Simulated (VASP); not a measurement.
Set up this calculation in VASP 6.6.1, as the native input.

* Task: single point
* Functional: PBE
* Potentials or basis: VASP PAW PBE potentials, release 64 (Pa, Sb)
* Cutoff: 520 eV
* k mesh: 10 × 10 × 10
* Occupations: gaussian, width 0.05 eV
* Spin: collinear spin
* Starting moments: [2.0, 0.0] μB
* Dipole correction: no
* Further INCAR settings: ALGO = Normal; EDIFF = 1e-07; NBANDS = 20

The structure of PaSb lies in POSCAR:

```
PaSb
1.0
    3.8665384008      0.0000000000      0.0000000000
    0.0000000000      3.8665384008      0.0000000000
    0.0000000000      0.0000000000      3.8665384008
Pa Sb
1 1
Direct
    0.0000000000      0.0000000000      0.0000000000
    0.5000000000      0.5000000000      0.5000000000
```

One way to write it, as run:

INCAR

```
SYSTEM = PaSb
ALGO = Normal
EDIFF = 1E-7
ENCUT = 520
GGA = PE
ISIF = 2
ISMEAR = 0
ISPIN = 2
LASPH = .True.
LCHARG = .False.
LMAXMIX = 6
LORBIT = 11
LREAL = .False.
LWAVE = .False.
MAGMOM = 2 0
NBANDS = 20
NELM = 150
PREC = Accurate
SIGMA = 0.05
```

KPOINTS

```
k-points
0
Gamma
  10 10 10
  0 0 0
```

Potentials or basis: VASP PAW PBE potentials, release 64 (Pa, Sb).

Run with:

```sh
$ cat potpaw_PBE.64/Pa/POTCAR potpaw_PBE.64/Sb/POTCAR > POTCAR
$ mpirun -np 1 vasp_std > vasp.out
```

Results of the run:

```yaml
Pressure: -6.9 GPa
Net_moment: 1.57 μB per cell
Site_moments: Pa +1.22; Sb -0.06 μB
Valence_electrons_inside_the_program's_atomic_spheres: Pa 10.41; Sb 2.48
```

Caveat: the cell stands under tension.

It took 87 s on 1 thread of AMD EPYC 9R45 96-Core Processor (Zen 5), on a shared host, peak memory 0.25 GiB.
